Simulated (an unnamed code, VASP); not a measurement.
# Ni3Bi in VASP and in the unnamed code

```
Ni Bi
1.0
     3.78908    0.00000    0.00000
     0.00000    3.78908    0.00000
     0.00000    0.00000    3.78908
Ni Bi
3 1
Direct
  0.00000 0.50000 0.50000
  0.50000 0.00000 0.50000
  0.50000 0.50000 0.00000
  0.00000 0.00000 0.00000
```

Alike in both runs: functional r2SCAN; k mesh 12 × 12 × 12; occupations gaussian, width 0.1 eV; collinear spin.

The unnamed code relaxed the structure, and its values are those at the end. VASP's run is a single point on that final structure, the one shown.

|  | VASP | unnamed code |
| --- | --- | --- |
| version | VASP 6.6.1 | unnamed code |
| potentials or method | VASP PAW PBE potentials, release 64 (Ni, Bi_d) | scalar-relativistic, plane waves, PAW |
| plane-wave cutoff (eV) | 520 | 500 |
| valence electrons in the cell | 45 | 69 |

|  | VASP | unnamed code | unnamed code less VASP |
| --- | --- | --- | --- |
| gap on the k mesh at the Fermi level (eV) | none | none | - |
| pressure (GPa) | 0.5 | 0.0 | -0.48 |
| net moment per atom (μB) | 0.00 | 0.12 | +0.124 |
| size of the moment on the site where the two differ most (μB) | 0.00 | 0.17 | +0.172 |

The net moments are unlike, so the other rows may belong to different states. VASP's potentials were made for PBE, not for r2SCAN. Site moments also hang on the region over which each program counts them. A gap of «none» marks a metal or a gap that the smearing closes. VASP's potentials hold 45 valence electrons a cell and the unnamed code's 69, so a difference there can come from the potentials and not from the codes.

Spin-orbit coupling is off throughout.

How long it took:

- unnamed code: 9.8 min of wall time on 1 thread of an Arm Neoverse V1, started by `dft run input.yaml --threads 1 --pin off --max-ram 2560MiB --backend cpu --events-out ev --progress --plain --runs-dir out`.

Each time is that of a single run on a host shared with other jobs, which can slow it. The unnamed code's time covers its whole relaxation, of 6 steps. The unnamed code was a development build. These times show the scale of the cost.
